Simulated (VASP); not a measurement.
# Zr3TiC4 in VASP: notebook

The runs below take Zr3TiC4 through single point, relaxation of cell and atoms, with PBE.

All numbers are computed with VASP 6.6.1; they aren't measurements. Logs are shortened: lines on timing, memory, paths and dates and some standing lists are left out, and cuts for length are marked.

## Step 1: The cell of the first run

The structure is orthorhombic, space group Cmmm (No. 65). The conventional cell has a = 6.902 Å, b = 9.761 Å, c = 3.451 Å, α = 90.00°, β = 90.00°, γ = 90.00°. Zr (site symmetry mmm) has 6 C at 2.44 Å within 3.2 Å. Within 3.2 Å of Zr (site symmetry 2/m) lie 6 C at 2.44 Å. Within 3.2 Å of Ti (site symmetry mmm) lie 6 C at 2.44 Å. Within 3.2 Å of C (site symmetry m2m) lie 5 Zr at 2.44 Å and 1 Ti at 2.44 Å. C (site symmetry 2mm) has 2 Ti at 2.44 Å and 4 Zr at 2.44 Å within 3.2 Å.

## Step 2: Single point, PBE

INCAR

```
PREC = Accurate
ENCUT = 520
EDIFF = 1E-7
ISMEAR = 0
SIGMA = 0.1
LREAL = False
LASPH = True
NELM = 100
ALGO = Normal
ISIF = 2
LWAVE = False
LCHARG = False
GGA = PE
NBANDS = 42
```

KPOINTS

```
regular mesh
0
Gamma
  4 4 6
```

POSCAR

```
Zr3TiC4
1.0
    3.4511668400     -4.8806869600      0.0000000000
    3.4511668400      4.8806869600      0.0000000000
    0.0000000000      0.0000000000      3.4511668400
Zr Ti C
3 1 4
Direct
    0.5000000000      0.5000000000      0.0000000000
    0.5000000000      0.0000000000      0.5000000000
    0.0000000000      0.5000000000      0.5000000000
    0.0000000000      0.0000000000      0.0000000000
    0.7500000000      0.2500000000      0.0000000000
    0.7500000000      0.7500000000      0.5000000000
    0.2500000000      0.2500000000      0.5000000000
    0.2500000000      0.7500000000      0.0000000000
```

Potentials or basis: VASP PAW PBE potentials, release 64 (Zr_sv, Ti_sv, C).

The run is started by

```
$ cat potpaw_PBE.64/Zr_sv/POTCAR potpaw_PBE.64/Ti_sv/POTCAR potpaw_PBE.64/C/POTCAR > POTCAR
$ mpirun -np 1 vasp_std > vasp.out
```

OUTCAR:

```text
PREC = Accurate
   ENCUT = 520
   EDIFF = 1E-7
   ISMEAR = 0
   LREAL = False
   LASPH = True
   NELM = 100
   ISIF = 2
   GGA = PE

 ion  position               nearest neighbor table
   1  0.500  0.500  0.000-   6 2.44   7 2.44   6 2.44   7 2.44   5 2.44   8 2.44   2 3.45   3 3.45
                             2 3.45   3 3.45   2 3.45   2 3.45   3 3.45   3 3.45
   2  0.500  0.000  0.500-   5 2.44   8 2.44   5 2.44   8 2.44   7 2.44   6 2.44   3 3.45   3 3.45
                             1 3.45   1 3.45   1 3.45   1 3.45
   3  0.000  0.500  0.500-   5 2.44   8 2.44   5 2.44   8 2.44   7 2.44   6 2.44   2 3.45   2 3.45
                             1 3.45   1 3.45   1 3.45   1 3.45
   4  0.000  0.000  0.000-   6 2.44   7 2.44   6 2.44   7 2.44   5 2.44   8 2.44
   5  0.750  0.250  0.000-   2 2.44   3 2.44   2 2.44   3 2.44   1 2.44   4 2.44
   6  0.750  0.750  0.500-   1 2.44   4 2.44   1 2.44   4 2.44   3 2.44   2 2.44
   7  0.250  0.250  0.500-   1 2.44   4 2.44   1 2.44   4 2.44   3 2.44   2 2.44
   8  0.250  0.750  0.000-   2 2.44   3 2.44   2 2.44   3 2.44   1 2.44   4 2.44

  LATTYP: Found a base centered orthorhombic cell.
 ALAT       =     6.9023336800
 B/A-ratio  =     1.4142135649
 C/A-ratio  =     0.5000000000

  Lattice vectors:

 A1 = (   3.4511668400,  -4.8806869600,   0.0000000000)
 A2 = (   3.4511668400,   4.8806869600,   0.0000000000)
 A3 = (   0.0000000000,   0.0000000000,   3.4511668400)

Analysis of symmetry for initial positions (statically):
=====================================================================
 Subroutine PRICEL returns:
 Original cell was already a primitive cell.

 Routine SETGRP: Setting up the symmetry group for a
 base centered orthorhombic supercell.

 Subroutine GETGRP returns: Found  8 space group operations
 (whereof  8 operations were pure point group operations)
 out of a pool of  8 trial point group operations.

The static configuration has the point symmetry D_2h.

Analysis of symmetry for dynamics (positions and initial velocities):
=====================================================================
 Subroutine PRICEL returns:
 Original cell was already a primitive cell.

 Routine SETGRP: Setting up the symmetry group for a
 base centered orthorhombic supercell.

 Subroutine GETGRP returns: Found  8 space group operations
 (whereof  8 operations were pure point group operations)
 out of a pool of  8 trial point group operations.

The dynamic configuration has the point symmetry D_2h.

 Subroutine INISYM returns: Found  8 space group operations
 (whereof  8 operations are pure point group operations),
 and found     1 'primitive' translations

----------------------------------------------------------------------------------------

                                     Primitive cell

  volume of cell :     116.2634

  direct lattice vectors                    reciprocal lattice vectors
     3.451166840 -4.880686960  0.000000000     0.144878536 -0.102444595  0.000000000
     3.451166840  4.880686960  0.000000000     0.144878536  0.102444595  0.000000000
     0.000000000  0.000000000  3.451166840     0.000000000  0.000000000  0.289757072

  length of vectors
     5.977596320  5.977596320  3.451166840     0.177439244  0.177439244  0.289757072

  position of ions in fractional coordinates (direct lattice)
     0.500000000  0.500000000  0.000000000
     0.500000000  0.000000000  0.500000000
     0.000000000  0.500000000  0.500000000
     0.000000000  0.000000000  0.000000000
     0.750000000  0.250000000  0.000000000
     0.750000000  0.750000000  0.500000000
     0.250000000  0.250000000  0.500000000
     0.250000000  0.750000000  0.000000000

  ion indices of the primitive-cell ions
   primitive index   ion index
                 1           1
                 2           2
                 3           3
                 4           4
                 5           5
                 6           6
                 7           7
                 8           8

----------------------------------------------------------------------------------------

 KPOINTS: regular mesh

Automatic generation of k-mesh.
 Grid dimensions read from file:
 generate k-points for:    4    4    6

 Generating k-lattice:

  Cartesian coordinates                     Fractional coordinates (reciprocal lattice)
     0.036219634 -0.025611149  0.000000000     0.250000000  0.000000000  0.000000000
     0.036219634  0.025611149  0.000000000     0.000000000  0.250000000  0.000000000
     0.000000000  0.000000000  0.048292845     0.000000000  0.000000000  0.166666667

  Length of vectors
     0.044359811  0.044359811  0.048292845

  Shift w.r.t. Gamma in fractional coordinates (k-lattice)
     0.000000000  0.000000000  0.000000000

 Subroutine IBZKPT returns following result:
 ===========================================

 Found     28 irreducible k-points:

 Following reciprocal coordinates:
            Coordinates               Weight
[... 53 lines left out ...]
   GGA     = PE    functional components
   LHFCALC =     F    Hartree Fock is set to
   AEXX    =    0.0000 exact exchange contribution
   IVDW    =     0    specifies the selected vdW correction
   LEPSILON=     F    determine dielectric tensor
   LRPA    =     F    only Hartree local field effects (RPA)
 non-spin polarized calculation
 Gauss-broadening in eV      SIGMA  =   0.10
  energy-cutoff  :      520.00
  volume of cell :      116.26
 maximum number of plane-waves:      3202
 NGX is ok and might be reduce to    48

 number of electron      63.9999996 magnetization

 Free energy of the ion-electron system (eV)
  ---------------------------------------------------
  ext. energy  EPLUGINS =         0.00000000
  ---------------------------------------------------
  free energy    TOTEN  =       -75.06713045 eV

  energy without entropy =      -75.06072546  energy(sigma->0) =      -75.06392796

 E-fermi :   7.6812     XC(G=0): -11.4275

 val. band max:        7.6583594514   @ k =   0.5000   0.5000   0.5000
 cond. band min:       7.7107040948   @ k =  -0.2500   0.2500   0.0000
 fundamental gap:      0.0523446434
 Fermi energy:         7.6812390758

 k-point     1 :       0.0000    0.0000    0.0000
  band No.  band energies     occupation
      1     -49.7280      2.00000
      2     -40.8870      2.00000
      3     -40.8230      2.00000
      4     -40.8194      2.00000
      5     -25.9184      2.00000
      6     -25.9081      2.00000
[... 34 lines left out ...]
     41      10.6541      0.00000
     42      11.0148      0.00000

 k-point     2 :       0.2500    0.0000    0.0000
  band No.  band energies     occupation
      1     -49.7280      2.00000
      2     -40.8832      2.00000
      3     -40.8253      2.00000
      4     -40.8210      2.00000
      5     -25.9181      2.00000
      6     -25.9079      2.00000
[... 34 lines left out ...]
     41      10.7674      0.00000
     42      11.0779      0.00000

 k-point     3 :       0.5000    0.0000    0.0000
  band No.  band energies     occupation
      1     -49.7280      2.00000
      2     -40.8787      2.00000
      3     -40.8294      2.00000
      4     -40.8215      2.00000
      5     -25.9177      2.00000
      6     -25.9076      2.00000
[... 34 lines left out ...]
     41      10.6810      0.00000
     42      11.1659      0.00000

 k-point     4 :       0.2500    0.2500    0.0000
  band No.  band energies     occupation
      1     -49.7280      2.00000
      2     -40.8787      2.00000
      3     -40.8294      2.00000
      4     -40.8215      2.00000
      5     -25.9177      2.00000
      6     -25.9076      2.00000
[... 844 lines left out ...]
     41      11.2528      0.00000
     42      11.3754      0.00000

 k-point    23 :       0.2500    0.0000    0.5000
  band No.  band energies     occupation
      1     -49.7236      2.00000
      2     -40.8510      2.00000
      3     -40.8166      2.00000
      4     -40.8027      2.00000
      5     -25.9499      2.00000
      6     -25.9090      2.00000
[... 34 lines left out ...]
     41      11.5819      0.00000
     42      11.8269      0.00000

 k-point    24 :       0.5000    0.0000    0.5000
  band No.  band energies     occupation
      1     -49.7236      2.00000
      2     -40.8510      2.00000
      3     -40.8097      2.00000
      4     -40.8097      2.00000
      5     -25.9501      2.00000
      6     -25.9089      2.00000
[... 34 lines left out ...]
     41      11.8564      0.00000
     42      12.0349      0.00000

 [... further k-points ...]

------------------------ aborting loop because EDIFF is reached ----------------------------------------

  FORCE on cell =-STRESS in cart. coord.  units (eV):
  Direction    XX          YY          ZZ          XY          YZ          ZX
  --------------------------------------------------------------------------------------
  -------------------------------------------------------------------------------------
  Total      -18.6311282    -18.7514744    -18.0699123      0.0000000      0.0000000      0.0000000
  in kB     -256.7478869   -258.4063277   -249.0140020      0.0000000      0.0000000      0.0000000
  external PRESSURE =    -254.7227389 kB  Pullay stress =       0.0000000 kB

 VOLUME and BASIS-vectors are now :
 -----------------------------------------------------------------------------
  energy-cutoff  :      520.00
  volume of cell :      116.26
      direct lattice vectors                 reciprocal lattice vectors
     3.451166840 -4.880686960  0.000000000     0.144878536 -0.102444595  0.000000000
     3.451166840  4.880686960  0.000000000     0.144878536  0.102444595  0.000000000
     0.000000000  0.000000000  3.451166840     0.000000000  0.000000000  0.289757072

 POSITION                                       TOTAL-FORCE (eV/Angst)
 -----------------------------------------------------------------------------------
      3.45117      0.00000      0.00000        -0.000000     -0.000000      0.000000
      1.72558     -2.44034      1.72558        -0.000000     -0.000000      0.000000
      1.72558      2.44034      1.72558        -0.000000     -0.000000      0.000000
      0.00000      0.00000      0.00000        -0.000000     -0.000000      0.000000
      3.45117     -2.44034      0.00000        -0.000000     -0.372100      0.000000
      5.17675      0.00000      1.72558         0.546129     -0.000000      0.000000
      1.72558      0.00000      1.72558        -0.546129     -0.000000      0.000000
      3.45117      2.44034      0.00000        -0.000000      0.372100      0.000000
 -----------------------------------------------------------------------------------
    total drift:                               -0.000000      0.000000     -0.000000

  FREE ENERGIE OF THE ION-ELECTRON SYSTEM (eV)
  ---------------------------------------------------
  free  energy   TOTEN  =       -75.0671304507 eV

  energy  without entropy=      -75.0607254613  energy(sigma->0) =      -75.06392796
```

It took 96 s on 1 thread of Intel Xeon 6975P-C (Granite Rapids), shared host; peak memory 0.3 GiB.

What came out:

```yaml
Free_energy: -75.0671 eV
Pressure: -25.5 GPa
Largest_force: 0.546 eV/Å
Band_gap_on_the_k_mesh: zero (bands 32 and 33 overlap by 1.10 eV)
```

Forces on the atoms (eV/Å):
```
Zr   0.000  0.000  0.000
Zr   0.000  0.000  0.000
Zr   0.000  0.000  0.000
Ti   0.000  0.000  0.000
C    0.000 -0.372  0.000
C    0.546  0.000  0.000
C   -0.546  0.000  0.000
C    0.000  0.372  0.000
```

Caveat: the cell stands under tension.

## Step 3: Single point, PBE

This run uses another cell than the first one, of 12.36 Å³/atom.

INCAR

```
ALGO = Normal
EDIFF = 1E-7
ENCUT = 520
GGA = PE
ISIF = 2
ISMEAR = 0
LASPH = T
LCHARG = T
LELF = T
LREAL = F
LVHAR = T
LWAVE = F
NBANDS = 42
NELM = 100
PREC = Accurate
SIGMA = 0.2
```

KPOINTS

```
k-points
0
Gamma
  6 4 4
```

POSCAR

```
Zr3TiC4
1.0
    0.0006177144     -0.0007758332      3.2764331818
    3.2686718624     -4.6169624847      0.0017628195
    3.2694928832      4.6175098091     -0.0004915575
Zr Ti C
3 1 4
Direct
    0.0000049904      0.4999845908      0.5000044427
    0.4999769905      0.5000096515      0.0000147699
    0.4999850280      0.0000145989      0.5000089867
   -0.0000017063     -0.0000229317      0.0000011903
   -0.0000442333      0.7550276137      0.2449571578
    0.5000334743      0.7597068443      0.7596908507
    0.5000649346      0.2403119445      0.2403020333
   -0.0000194783      0.2449676880      0.7550205684
```

Potentials or basis: VASP PAW PBE potentials, release 64 (Zr_sv, Ti_sv, C).

The run is started by

```
$ cat potpaw_PBE.64/Zr_sv/POTCAR potpaw_PBE.64/Ti_sv/POTCAR potpaw_PBE.64/C/POTCAR > POTCAR
$ mpirun -np 1 vasp_std > vasp.out
```

Wall time 1.8 min (1 thread of Intel Xeon 6975P-C (Granite Rapids), shared host); peak memory 0.31 GiB.

Results (log left out):

```yaml
Free_energy: -76.6982 eV
Pressure: 0.3 GPa
Largest_force: 0.020 eV/Å
Band_gap_on_the_k_mesh: zero (bands 32 and 33 overlap by 1.28 eV)
```

Forces in eV/Å, atoms in the order of the input:
```
Zr   0.001 -0.002  0.000
Zr  -0.001  0.000  0.001
Zr  -0.001  0.001  0.001
Ti   0.001 -0.002  0.000
C    0.001  0.012  0.002
C   -0.020  0.001 -0.002
C    0.020  0.001 -0.001
C    0.001 -0.011  0.000
```

Stress tensor (GPa, compression positive):
```
 0.22 -0.03 -0.07
-0.03  0.33  0.08
-0.07  0.08  0.37
```

Levels at points of the mesh, in eV from the Fermi level:
| k point | band 29 | band 30 | band 31 | band 32 | band 33 | band 34 | band 35 | band 36 |
| --- | --- | --- | --- | --- | --- | --- | --- | --- |
| (0.00, 0.00, 0.00) | 0.01 | 0.06 | 0.92 | 0.95 | 0.97 | 1.09 | 1.11 | 1.12 |
| (0.50, 0.00, 0.00) | -2.36 | -2.16 | -2.16 | -2.01 | 2.04 | 2.68 | 2.69 | 3.28 |
| (0.00, 0.50, 0.00) | -1.74 | -1.69 | -1.65 | -1.63 | 1.32 | 1.68 | 1.81 | 1.99 |
| (0.50, 0.50, 0.00) | -1.77 | -1.72 | -1.70 | -1.66 | 1.28 | 1.55 | 1.61 | 1.72 |
| (0.00, 0.00, 0.50) | -1.74 | -1.69 | -1.65 | -1.63 | 1.32 | 1.68 | 1.81 | 1.99 |
| (0.50, 0.00, 0.50) | -1.77 | -1.72 | -1.70 | -1.66 | 1.28 | 1.56 | 1.61 | 1.72 |
| (0.00, 0.50, 0.50) | -0.61 | -0.53 | -0.44 | -0.39 | -0.33 | -0.31 | 2.16 | 2.51 |
| (0.50, 0.50, 0.50) | -1.68 | -1.66 | -0.19 | 0.09 | 0.09 | 0.30 | 2.61 | 2.98 |

## Step 4: Relaxation of cell and atoms, PBE

INCAR

```
SYSTEM = Zr3TiC4
PREC = Accurate ; ENCUT = 600
EDIFF = 1E-6 ; ISMEAR = 0
SIGMA = 0.1 ; LREAL = .False.
LASPH = .True. ; NELM = 100
ALGO = Normal ; ISIF = 3
LWAVE = .False. ; LCHARG = .False.
GGA = PE ; IBRION = 2
NSW = 90 ; EDIFFG = -0.04
```

KPOINTS

```
regular mesh
0
Gamma
  4 4 6
  0 0 0
```

POSCAR

```
Zr3TiC4
1.0
    3.4511668400     -4.8806869600      0.0000000000
    3.4511668400      4.8806869600      0.0000000000
    0.0000000000      0.0000000000      3.4511668400
Zr Ti C
3 1 4
Direct
    0.5000000000      0.5000000000      0.0000000000
    0.5000000000      0.0000000000      0.5000000000
    0.0000000000      0.5000000000      0.5000000000
    0.0000000000      0.0000000000      0.0000000000
    0.7500000000      0.2500000000      0.0000000000
    0.7500000000      0.7500000000      0.5000000000
    0.2500000000      0.2500000000      0.5000000000
    0.2500000000      0.7500000000      0.0000000000
```

The run is started by

```
$ cat potpaw_PBE.64/Zr_sv/POTCAR potpaw_PBE.64/Ti_sv/POTCAR potpaw_PBE.64/C/POTCAR > POTCAR
$ mpirun -np 1 vasp_std > vasp.out
```

Wall time 9.2 min (1 thread of Intel Xeon 6975P-C (Granite Rapids), shared host); peak memory 0.34 GiB.

Results (log left out):

```
Free energy                           : -76.7097 eV
Relaxed volume                        : 12.38 Å³/atom
Relaxed cell                          : a = 5.657 Å, b = 5.657 Å, c = 3.280 Å, α = 90.00°, β = 90.00°, γ = 109.39°
Space group after relaxing (to 0.1 Å) : Cmmm (No. 65)
Energy gained by relaxing             : 205.2 meV/atom
Ionic steps                           : 9
Pressure after relaxing               : 0.0 GPa
Largest force after relaxing          : 0.015 eV/Å
Band gap on the k mesh                : zero (bands 32 and 33 overlap by 1.29 eV)
```

Forces on the atoms (eV/Å):
```
Zr   0.000  0.000  0.000
Zr   0.000  0.000  0.000
Zr   0.000  0.000  0.000
Ti   0.000  0.000  0.000
C    0.000 -0.015  0.000
C   -0.006  0.000  0.000
C    0.006  0.000  0.000
C    0.000  0.015  0.000
```

Stress tensor (GPa, compression positive):
```
 0.02  0.00  0.00
 0.00  0.05  0.00
 0.00  0.00 -0.13
```

The path:
```csv
step,energy change (eV),largest force (eV/Å),pressure (GPa),volume (Å³)
1,0.0000,0.5458,-25.52,116.26
2,1.4690,1.3978,65.48,81.50
3,-1.5640,0.8953,-1.37,99.92
4,-1.5680,0.9094,-0.02,99.30
5,-1.5680,0.9168,0.71,98.98
6,-1.6365,0.2145,0.73,98.73
7,-1.6405,0.0267,0.79,98.66
8,-1.6398,0.0134,-1.08,99.49
9,-1.6414,0.0152,-0.02,99.01
```

Final structure:
```cif
data_structure
_symmetry_space_group_name_H-M 'P 1'
_symmetry_Int_Tables_number 1
_cell_length_a 5.6569
_cell_length_b 5.6569
_cell_length_c 3.2801
_cell_angle_alpha 90.000
_cell_angle_beta 90.000
_cell_angle_gamma 109.388
_cell_volume 99.01
loop_
_atom_site_label
_atom_site_type_symbol
_atom_site_fract_x
_atom_site_fract_y
_atom_site_fract_z
_atom_site_occupancy
Zr1 Zr 0.50000 0.50000 0.00000 1
Zr2 Zr 0.50000 0.00000 0.50000 1
Zr3 Zr 0.00000 0.50000 0.50000 1
Ti1 Ti 0.00000 0.00000 0.00000 1
C1 C 0.75485 0.24515 0.00000 1
C2 C 0.75956 0.75956 0.50000 1
C3 C 0.24044 0.24044 0.50000 1
C4 C 0.24515 0.75485 0.00000 1
```

Levels at points of the mesh, in eV from the Fermi level:
| k point | band 30 | band 31 | band 32 | band 33 | band 34 | band 35 |
| --- | --- | --- | --- | --- | --- | --- |
| (0.00, 0.00, 0.00) | 0.05 | 0.91 | 0.95 | 0.97 | 1.08 | 1.11 |
| (0.50, 0.00, 0.00) | -1.70 | -1.66 | -1.64 | 1.31 | 1.67 | 1.79 |
| (0.50, 0.50, 0.00) | -0.53 | -0.45 | -0.40 | -0.34 | -0.31 | 2.14 |
| (0.00, 0.00, 0.50) | -2.17 | -2.17 | -2.01 | 2.03 | 2.66 | 2.69 |
| (0.50, 0.00, 0.50) | -1.73 | -1.70 | -1.66 | 1.27 | 1.55 | 1.61 |
| (0.50, 0.50, 0.50) | -1.66 | -0.19 | 0.08 | 0.08 | 0.30 | 2.59 |

## Step 5: Overview

| task | cell | k mesh | cutoff (eV) | smearing | gap on the mesh (eV) | pressure (GPa) | largest force (eV/Å) |
| --- | --- | --- | --- | --- | --- | --- | --- |
| single point | a = 5.978, b = 5.978, c = 3.451 Å, angles 90.0, 90.0, 109.5°, 8 atoms, atomic positions A | 4 × 4 × 6 | 520 | gaussian 0.1 eV | none | -25.5 | 0.55 |
| single point | a = 3.276, b = 5.657, c = 5.658 Å, angles 109.4, 90.0, 90.0°, 8 atoms, atomic positions B | 6 × 4 × 4 | 520 | gaussian 0.2 eV | none | 0.3 | 0.02 |
| relaxation of cell and atoms | relaxed from a = 5.978, b = 5.978, c = 3.451 Å, angles 90.0, 90.0, 109.5°, 8 atoms, atomic positions A | 4 × 4 × 6 | 600 | gaussian 0.1 eV | none | 0.0 | 0.02 |

Alike in all rows: level PBE; potentials or basis VASP PAW PBE potentials, release 64 (Zr_sv, Ti_sv, C); no spin polarisation.

Caveats: the cell stands under tension (at least some runs).

Total energies depend on the potentials used, so only differences within one code and one set of settings carry meaning.

The gap in the log of VASP goes by the Fermi energy; the results here count the filled bands.